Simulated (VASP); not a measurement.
# HfO2: single point with r2SCANh

Slab: HfO2, a slab with vacuum.

```
CELL_PARAMETERS angstrom
3.23213 0.00000 0.00000
-1.61606 2.79910 0.00000
0.00000 0.00000 29.27600
ATOMIC_POSITIONS crystal
Hf 0.00000 0.00000 0.30742
O 0.33333 0.66667 0.34020
O 0.66667 0.33333 0.27464
```

```yaml
Program: VASP 6.6.1
Task: single point
Functional: r2SCANh
Potentials_or_basis: VASP PAW PBE potentials, release 64 (Hf_pv, O)
Cutoff: 520 eV
k_mesh: 6 × 6 × 1
Occupations: gaussian, width 0.01 eV
Spin: no spin polarisation
Dipole_correction: yes
Grid_for_exact_exchange_PRECFOCK: Normal
Further_INCAR_settings: ALGO = Normal; EDIFF = 1e-07; NBANDS = 18
```

```yaml
Largest_force: 0.350 eV/Å
Band_gap_on_the_k_mesh: 6.37 eV, indirect (least direct gap 6.62 eV)
Ionisation_potential_of_the_upper_face: 8.83 eV
```

Forces in eV/Å, atoms in the order of the input:
```
Hf   0.000  0.000  0.000
O    0.000  0.000 -0.350
O    0.000  0.000  0.350
```

Levels at points of the mesh, in eV from the valence-band top:
| k point | band 9 | band 10 | band 11 | band 12 | band 13 | band 14 |
| --- | --- | --- | --- | --- | --- | --- |
| (0.00, 0.00, 0.00) | -0.66 | -0.27 | -0.27 | 6.64 | 6.64 | 7.19 |
| (0.50, 0.00, 0.00) | -1.31 | -1.07 | -0.44 | 6.37 | 7.58 | 8.73 |

Run time: 63 min on 1 thread of Intel(R) Xeon(R) Platinum 8375C CPU @ 2.90GHz (Ice Lake), with other jobs on the host, peak memory 0.45 GiB.

Caveat: the PAW data sets were made with another functional, which shifts forces and pressure a little; spin-orbit coupling is left out, which moves the levels of the heavy elements.
